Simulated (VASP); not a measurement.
A run of VASP 6.6.1:

INCAR

```
SYSTEM = BaHfF6
  PREC = Accurate
  ENCUT = 520
  EDIFF = 1E-7
  ISMEAR = 0
  SIGMA = 0.1
  LREAL = Auto
  LASPH = .TRUE.
  NELM = 100
  ALGO = Fast
  ISIF = 2
  LWAVE = .FALSE.
  LCHARG = .FALSE.
  GGA = PE
  NBANDS = 76
```

Contents of KPOINTS:

```
regular mesh
0
G
  4 4 4
  0 0 0
```

File POSCAR:

```
BaHfF6
1.0
    3.7723808300     -5.7351470000      0.0000000000
    3.7723808300      5.7351470000      0.0000000000
    0.0000000000      0.0000000000      5.4634156200
Ba Hf F
2 2 12
Direct
    0.2500000000      0.7500000000      0.4363898300
    0.7500000000      0.2500000000      0.5636101400
    0.7500000000      0.7500000000      0.0000000000
    0.2500000000      0.2500000000      0.0000000000
    0.6817114400      0.9325913800      0.2462692600
    0.3182885600      0.0674086500      0.7537307100
    0.8182885600      0.5674086200      0.2462692600
    0.5674086200      0.8182885600      0.7537307100
    0.1817114400      0.4325913500      0.7537307100
    0.4325913500      0.1817114400      0.2462692600
    0.9325913800      0.6817114400      0.7537307100
    0.0674086500      0.3182885600      0.2462692600
    0.4349674900      0.5650324800      0.1562551600
    0.5650324800      0.4349674900      0.8437448100
    0.0650325000      0.9349675200      0.1562551600
    0.9349675200      0.0650325000      0.8437448100
```

Potentials or basis: VASP PAW PBE potentials, release 64 (Ba_sv, Hf_pv, F).

Run with:

```sh
$ cat potpaw_PBE.64/Ba_sv/POTCAR potpaw_PBE.64/Hf_pv/POTCAR potpaw_PBE.64/F/POTCAR > POTCAR
$ mpirun -np 1 vasp_std > vasp.out
```

Hardware: 1 thread of Intel(R) Xeon(R) Platinum 8488C (Sapphire Rapids), on a shared host.

**Question.** Estimate the wall time of this run.

**Answer.** Wall time 17 min on 1 thread of Intel(R) Xeon(R) Platinum 8488C (Sapphire Rapids), on a shared host, peak memory 0.48 GiB. Counts: scf iterations 24, k points 21.
